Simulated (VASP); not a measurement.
# Na2ZnSnS4 (P1) in VASP: a series of runs

Na2ZnSnS4 is run at these levels: PBE; tasks: single point.

All numbers are computed with VASP 6.6.1; they aren't measurements. Logs are shortened: lines on timing, memory, paths and dates and some standing lists are left out, and cuts for length are marked.

### Step 1. The cell of the first run

The typed cell holds 8 atoms: a = 6.199 Å, b = 6.428 Å, c = 6.363 Å, α = 60.54°, β = 60.21°, γ = 91.41°.

### Step 2. Single point, PBE

Contents of INCAR:

```
  ALGO = Normal
  EDIFF = 1E-6
  ENCUT = 400
  GGA = PE
  GGA_COMPAT = F
  ISIF = 2
  ISMEAR = -1
  LASPH = T
  LCHARG = F
  LREAL = F
  LWAVE = F
  NBANDS = 42
  NELM = 120
  PREC = Accurate
  SIGMA = 0.05
```

Contents of KPOINTS:

```
k-points
0
Gamma
  3 3 3
```

Contents of POSCAR:

```
Na2ZnSnS4
1.0
    4.3272550000      4.4383260000     -0.0952250000
    4.4903990000     -4.5990630000      0.0087840000
    4.4591160000     -0.0288710000     -4.5394550000
Zn Sn Na S
1 1 2 4
Direct
    0.0087932420      0.9712334936      0.4758148233
    0.2403432170      0.7181046092      0.0348865994
    0.7974227792      0.2185318666      1.0180607583
    0.5450813719      0.4333392105      0.5319350182
    0.6600013233      0.8683395633      0.9577664871
    0.1660199573      0.3749354076      1.0170459190
    0.3299926697      0.0814225919      0.5625165717
    0.9265117090      0.6612743839      0.4827146776
```

Potentials or basis: VASP PAW PBE potentials, release 64 (Zn, Sn_d, Na_pv, S).

Command:

```sh
cat potpaw_PBE.64/Zn/POTCAR potpaw_PBE.64/Sn_d/POTCAR potpaw_PBE.64/Na_pv/POTCAR potpaw_PBE.64/S/POTCAR > POTCAR
mpirun -np 1 vasp_std > vasp.out
```

OUTCAR:

```text
EDIFF = 1E-6
   ENCUT = 400
   GGA = PE
   ISIF = 2
   ISMEAR = -1
   LASPH = T
   LREAL = F
   NELM = 120
   PREC = Accurate

 ion  position               nearest neighbor table
   1  0.009  0.971  0.476-   8 2.02   6 2.41   5 2.42   7 2.49
   2  0.240  0.718  0.035-   6 2.31   8 2.34   5 2.47   7 2.48
   3  0.797  0.219  0.018-   6 2.47   5 2.65
   4  0.545  0.433  0.532-   7 2.47   8 2.55   6 2.61
   5  0.660  0.868  0.958-   1 2.42   2 2.47   3 2.65
   6  0.166  0.375  0.017-   2 2.31   1 2.41   3 2.47   4 2.61
   7  0.330  0.081  0.563-   4 2.47   2 2.48   1 2.49
   8  0.927  0.661  0.483-   1 2.02   2 2.34   4 2.55

  LATTYP: Found a triclinic cell.
 ALAT       =    11.1931811379
 B/A-ratio  =     0.5742501095
 C/A-ratio  =     0.8034910815
 COS(alpha) =     0.0017477632
 COS(beta)  =     0.4119363687
 COS(gamma) =     0.8689009967

  Lattice vectors:

 A1 = (   4.5216820000,  -9.1692550000,   4.5570230000)
 A2 = (   4.4903990000,  -4.5990630000,   0.0087840000)
 A3 = (  -0.1005780000,  -0.1029950000,   8.9924690000)

Analysis of symmetry for initial positions (statically):
=====================================================================
 Subroutine PRICEL returns:
 Original cell was already a primitive cell.

 Routine SETGRP: Setting up the symmetry group for a
 triclinic supercell.

 Subroutine GETGRP returns: Found  1 space group operations
 (whereof  1 operations were pure point group operations)
 out of a pool of  2 trial point group operations.

The static configuration has the point symmetry C_1 .

Analysis of symmetry for dynamics (positions and initial velocities):
=====================================================================
 Subroutine PRICEL returns:
 Original cell was already a primitive cell.

 Routine SETGRP: Setting up the symmetry group for a
 triclinic supercell.

 Subroutine GETGRP returns: Found  1 space group operations
 (whereof  1 operations were pure point group operations)
 out of a pool of  2 trial point group operations.

The dynamic configuration has the point symmetry C_1 .

 Subroutine INISYM returns: Found  1 space group operations
 (whereof  1 operations are pure point group operations),
 and found     1 'primitive' translations

----------------------------------------------------------------------------------------

                                     Primitive cell

  volume of cell :     179.0463

  direct lattice vectors                    reciprocal lattice vectors
     4.327255000  4.438326000 -0.095225000     0.116603910  0.114066241  0.113814798
     4.490399000 -4.599063000  0.008784000     0.112542597 -0.107339638  0.111233507
     4.459116000 -0.028871000 -4.539455000    -0.002228248 -0.002600495 -0.222463036

  length of vectors
     6.199430725  6.427685494  6.363269657     0.198900446  0.191208073  0.222489393

  position of ions in fractional coordinates (direct lattice)
     0.008793242  0.971233494  0.475814823
     0.240343217  0.718104609  0.034886599
     0.797422779  0.218531867  0.018060758
     0.545081372  0.433339211  0.531935018
     0.660001323  0.868339563  0.957766487
     0.166019957  0.374935408  0.017045919
     0.329992670  0.081422592  0.562516572
     0.926511709  0.661274384  0.482714678

  ion indices of the primitive-cell ions
   primitive index   ion index
                 1           1
                 2           2
                 3           3
                 4           4
                 5           5
                 6           6
                 7           7
                 8           8

----------------------------------------------------------------------------------------

 KPOINTS: k-points

Automatic generation of k-mesh.
 Grid dimensions read from file:
 generate k-points for:    3    3    3

 Generating k-lattice:

  Cartesian coordinates                     Fractional coordinates (reciprocal lattice)
     0.038867970  0.038022080  0.037938266     0.333333333  0.000000000 -0.000000000
     0.037514199 -0.035779879  0.037077836     0.000000000  0.333333333  0.000000000
    -0.000742749 -0.000866832 -0.074154345     0.000000000 -0.000000000  0.333333333

  Length of vectors
     0.066300149  0.063736024  0.074163131

  Shift w.r.t. Gamma in fractional coordinates (k-lattice)
     0.000000000  0.000000000  0.000000000

 Subroutine IBZKPT returns following result:
 ===========================================

 Found     14 irreducible k-points:

 Following reciprocal coordinates:
            Coordinates               Weight
  0.000000  0.000000  0.000000      1.000000
  0.333333 -0.000000  0.000000      2.000000
  0.000000  0.333333  0.000000      2.000000
  0.333333  0.333333  0.000000      2.000000
 -0.333333  0.333333  0.000000      2.000000
  0.000000  0.000000  0.333333      2.000000
  0.333333 -0.000000  0.333333      2.000000
 -0.333333 -0.000000  0.333333      2.000000
  0.000000  0.333333  0.333333      2.000000
  0.333333  0.333333  0.333333      2.000000
 -0.333333  0.333333  0.333333      2.000000
 -0.000000 -0.333333  0.333333      2.000000
  0.333333 -0.333333  0.333333      2.000000
 -0.333333 -0.333333  0.333333      2.000000
   k-points           NKPTS =     14   k-points in BZ     NKDIM =     14   number of bands    NBANDS=     42
   number of dos      NEDOS =    301   number of ions     NIONS =      8
   total plane-waves  NPLWV =  70560
   dimension x,y,z NGX =    40 NGY =   42 NGZ =   42
   dimension x,y,z NGXF=    80 NGYF=   84 NGZF=   84
   ions per type =               1   1   2   4
   NGX,Y,Z   is equivalent  to a cutoff of  10.73, 10.86, 10.97 a.u.
   NGXF,Y,Z  is equivalent  to a cutoff of  21.45, 21.73, 21.95 a.u.
 SYSTEM =  unknown system
   PREC   = accura    normal or accurate (medium, high low for compatibility)
   ISTART =      0    job   : 0-new  1-cont  2-samecut
   ICHARG =      2    charge: 1-file 2-atom 10-const
   ISPIN  =      1    spin polarized calculation?
   LNONCOLLINEAR =      F non collinear calculations
   LSORBIT =      F    spin-orbit coupling
   LASPH  =      T    aspherical Exc in radial PAW
   ENCUT  =  400.0 eV  29.40 Ry    5.42 a.u.  10.11 10.48 10.38*2*pi/ulx,y,z
   NELM   =    120;   NELMIN=  2; NELMDL= -5     # of ELM steps
   EDIFF  = 0.1E-05   stopping-criterion for ELM
   LREAL  =      F    real-space projection
   EDIFFG = 0.1E-04   stopping-criterion for IOM
   NSW    =      0    number of steps for IOM
   IBRION =     -1    ionic relax: 0-MD 1-quasi-New 2-CG
   NFREE  =      0    steps in history (QN), initial steepest desc. (CG)
   ISIF   =      2    stress and relaxation
   ISYM   =      2    0-nonsym 1-usesym 2-fastsym
   POTIM  = 0.5000    time-step for ionic-motion
   TEBEG  =    0.0;   TEEND  =   0.0 temperature during run
   PSTRESS=    0.0 pullay stress
   NELECT =      64.0000    total number of electrons
   NUPDOWN=      -1.0000    fix difference up-down
   EMIN   =  10.00;   EMAX   =-10.00  energy-range for DOS
   EFERMI =   0.00;   METHOD = LEGACY
   ISMEAR =    -1;   SIGMA  =   0.05  broadening in eV -4-tet -1-fermi 0-gaus
   EFERMI_NEDOS =   21; number of points for ismear=-14 and -15
   IALGO  =     38    algorithm
   IMIX   =      4    mixing-type and parameters
     AMIX     =   0.40;   BMIX     =  1.00
     AMIX_MAG =   1.60;   BMIX_MAG =  1.00
  volume/ion in A,a.u.               =      22.38       151.03
  Fermi-wavevector in a.u.,A,eV,Ry     =   1.161840  2.195560 18.366133  1.349873
  Thomas-Fermi vector in A             =   2.298408
   LORBIT       =      0    0 simple, 1 ext, 2 COOP (PROOUT), +10 PAW based schemes
   GGA     = PE    functional components
   LHFCALC =     F    Hartree Fock is set to
   AEXX    =    0.0000 exact exchange contribution
   IVDW    =     0    specifies the selected vdW correction
   LEPSILON=     F    determine dielectric tensor
   LRPA    =     F    only Hartree local field effects (RPA)
 non-spin polarized calculation
  energy-cutoff  :      400.00
  volume of cell :      179.05
 maximum number of plane-waves:      3269
   NGX = 21   NGY = 21   NGZ = 21

 number of electron      63.9999985 magnetization

 Free energy of the ion-electron system (eV)
  ---------------------------------------------------
  ext. energy  EPLUGINS =         0.00000000
  ---------------------------------------------------
  free energy    TOTEN  =       -29.42854593 eV

  energy without entropy =      -29.42854593  energy(sigma->0) =      -29.42854593

 E-fermi :   3.4501     XC(G=0):  -8.8466

 val. band max:        2.4854791165   @ k =   0.0000   0.0000   0.0000
 cond. band min:       4.4228409751   @ k =   0.0000   0.0000   0.0000
 fundamental gap:      1.9373618586
 Fermi energy:         3.4501137333

 k-point     1 :       0.0000    0.0000    0.0000
  band No.  band energies     occupation
      1     -20.0542      2.00000
      2     -20.0097      2.00000
      3     -20.0024      2.00000
      4     -19.9112      2.00000
      5     -19.8852      2.00000
      6     -19.8744      2.00000
[... 34 lines left out ...]
     41       9.7449      0.00000
     42      10.0796      0.00000

 k-point     2 :       0.3333   -0.0000    0.0000
  band No.  band energies     occupation
      1     -20.0543      2.00000
      2     -20.0100      2.00000
      3     -20.0026      2.00000
      4     -19.9112      2.00000
      5     -19.8850      2.00000
      6     -19.8742      2.00000
[... 34 lines left out ...]
     41       9.4881      0.00000
     42       9.7952      0.00000

 k-point     3 :       0.0000    0.3333    0.0000
  band No.  band energies     occupation
      1     -20.0543      2.00000
      2     -20.0098      2.00000
      3     -20.0025      2.00000
      4     -19.9111      2.00000
      5     -19.8852      2.00000
      6     -19.8743      2.00000
[... 447 lines left out ...]
      4     -19.9111      2.00000
      5     -19.8850      2.00000
      6     -19.8744      2.00000
[... 34 lines left out ...]
     41       9.4848      0.00000
     42       9.8302      0.00000

 k-point    14 :      -0.3333   -0.3333    0.3333
  band No.  band energies     occupation
      1     -20.0544      2.00000
      2     -20.0101      2.00000
      3     -20.0026      2.00000
      4     -19.9112      2.00000
      5     -19.8850      2.00000
      6     -19.8743      2.00000
[... 34 lines left out ...]
     41       9.6371      0.00000
     42       9.8380      0.00000

------------------------ aborting loop because EDIFF is reached ----------------------------------------

  FORCE on cell =-STRESS in cart. coord.  units (eV):
  Direction    XX          YY          ZZ          XY          YZ          ZX
  --------------------------------------------------------------------------------------
  -------------------------------------------------------------------------------------
  Total       13.5413147      5.4802390      1.6262059     -3.8223808      2.5974459      0.9487054
  in kB      121.1730878     49.0393660     14.5519391    -34.2041888     23.2429826      8.4893950
  external PRESSURE =      61.5881309 kB  Pullay stress =       0.0000000 kB

 VOLUME and BASIS-vectors are now :
 -----------------------------------------------------------------------------
  energy-cutoff  :      400.00
  volume of cell :      179.05
      direct lattice vectors                 reciprocal lattice vectors
     4.327255000  4.438326000 -0.095225000     0.116603910  0.114066241  0.113814798
     4.490399000 -4.599063000  0.008784000     0.112542597 -0.107339638  0.111233507
     4.459116000 -0.028871000 -4.539455000    -0.002228248 -0.002600495 -0.222463036

 POSITION                                       TOTAL-FORCE (eV/Angst)
 -----------------------------------------------------------------------------------
      6.52099     -4.44147     -2.15225         3.568296     -1.824065     -0.360576
      4.42017     -2.23689     -0.17495         1.472063      0.013216      1.704332
      4.51248      2.53366     -0.15600        -0.696323     -0.448735     -0.064766
      6.67653      0.41094     -2.46279         0.157586     -0.297931      0.407856
     11.02598     -1.09190     -4.40296        -0.817790      0.065022      0.205700
      2.47803     -0.98799     -0.08990        -0.163222      0.813958     -0.815221
      4.30191      1.07391     -2.58423        -0.980484      0.285904     -0.341609
      9.13112      1.05698     -2.27368        -2.540127      1.392631     -0.735716
 -----------------------------------------------------------------------------------
    total drift:                                0.002578     -0.000355     -0.000767

  FREE ENERGIE OF THE ION-ELECTRON SYSTEM (eV)
  ---------------------------------------------------
  free  energy   TOTEN  =       -29.4285459320 eV

  energy  without entropy=      -29.4285459314  energy(sigma->0) =      -29.42854593
```

Wall time 49 s (1 thread of Intel Xeon (Emerald Rapids), shared host); peak memory 0.29 GiB.

What came out:

| Property | Result |
| --- | --- |
| Free energy | -29.4285 eV |
| Pressure | 6.2 GPa |
| Largest force | 4.024 eV/Å |
| Band gap on the k mesh | 1.94 eV |

Forces in eV/Å, atoms in the order of the input:
```
Zn   3.568 -1.824 -0.361
Sn   1.472  0.013  1.704
Na  -0.696 -0.449 -0.065
Na   0.158 -0.298  0.408
S   -0.818  0.065  0.206
S   -0.163  0.814 -0.815
S   -0.980  0.286 -0.342
S   -2.540  1.393 -0.736
```

Levels at points of the mesh, in eV from the valence-band top:
| k point | band 28 | band 29 | band 30 | band 31 | band 32 | band 33 | band 34 | band 35 | band 36 | band 37 |
| --- | --- | --- | --- | --- | --- | --- | --- | --- | --- | --- |
| (0.00, 0.00, 0.00) | -1.70 | -1.28 | -0.67 | -0.51 | 0.00 | 1.94 | 3.42 | 3.87 | 5.50 | 6.07 |

Caveat: the stress differs along the axes, from 1 to 12 GPa; spin-orbit coupling is left out, which moves the levels of the heavy elements; forces of over 1 eV/Å act on the atoms, so gaps and moduli don't describe the material at rest.

(Part 1 of 2 ends here.)
